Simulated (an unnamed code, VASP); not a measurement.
## One calculation of BaTiO3, two programs

```xyz
15
Lattice="2.8631 -1.6530 -2.3563 0.0000 3.3060 -2.3563 11.1660 3.4713 4.9482" Properties=species:S:1:pos:R:3 pbc="T T T"
Ba    9.3093    5.3747    0.6276
Ba    3.5831    2.0687   -4.0850
Ba    6.4462    3.7217   -1.7287
Ti    9.3093    5.3747    4.2627
Ti    3.5831    2.0687   -0.4499
Ti    6.4462    3.7217    1.9064
O     9.3093    3.7568    5.1981
O     3.5831    0.4508    0.4855
O     6.4462    2.1038    2.8418
O     7.9082    6.1836    5.1981
O     2.1820    2.8777    0.4855
O     5.0451    4.5307    2.8418
O     2.1212    1.2247   -1.8708
O     4.9843    2.8777    0.4855
O     7.8473    4.5307    2.8418
```

Alike in both runs: task single point; functional PBE; k mesh 6 × 6 × 2; occupations gaussian, width 0.05 eV; no spin polarisation.

|  | VASP | unnamed code |
| --- | --- | --- |
| version | VASP 6.6.1 | unnamed code |
| potentials or method | VASP PAW PBE potentials, release 64 (Ba_sv, Ti_sv, O) | scalar-relativistic, plane waves, PAW |
| plane-wave cutoff (eV) | 520 | 420 |
| valence electrons in the cell | 120 | 120 |

|  | VASP | unnamed code | unnamed code less VASP |
| --- | --- | --- | --- |
| gap on the k mesh at the Fermi level (eV) | 2.30 | 2.34 | +0.038 |
| least direct gap on the mesh (eV) | 2.68 | 2.69 | +0.009 |
| pressure (GPa) | 2.0 | 0.4 | -1.60 |
| traceless stress, the component that is largest in VASP (GPa) | 4.14 | 3.99 | -0.145 |
| rms of the force components (eV/Å) | 0.364 | 0.358 | -0.0061 |

Atom by atom the forces differ by 0.041 eV/Å (rms over components). With one functional, cell and mesh, what is left measures potentials, basis and numerics.

Neither program's run includes spin-orbit coupling.

Time and hardware:

- unnamed code: 26 s of wall time on 2 threads of an Arm Neoverse V1, started by `dft run input.yaml --threads 2 --pin off --max-ram 5120MiB --backend cpu --events-out ev --progress --plain --runs-dir out`.

Each time is that of a single run on a host shared with other jobs, which can slow it. A run may also have computed things that aren't shown. The unnamed code was a development build. These times show the scale of the cost.
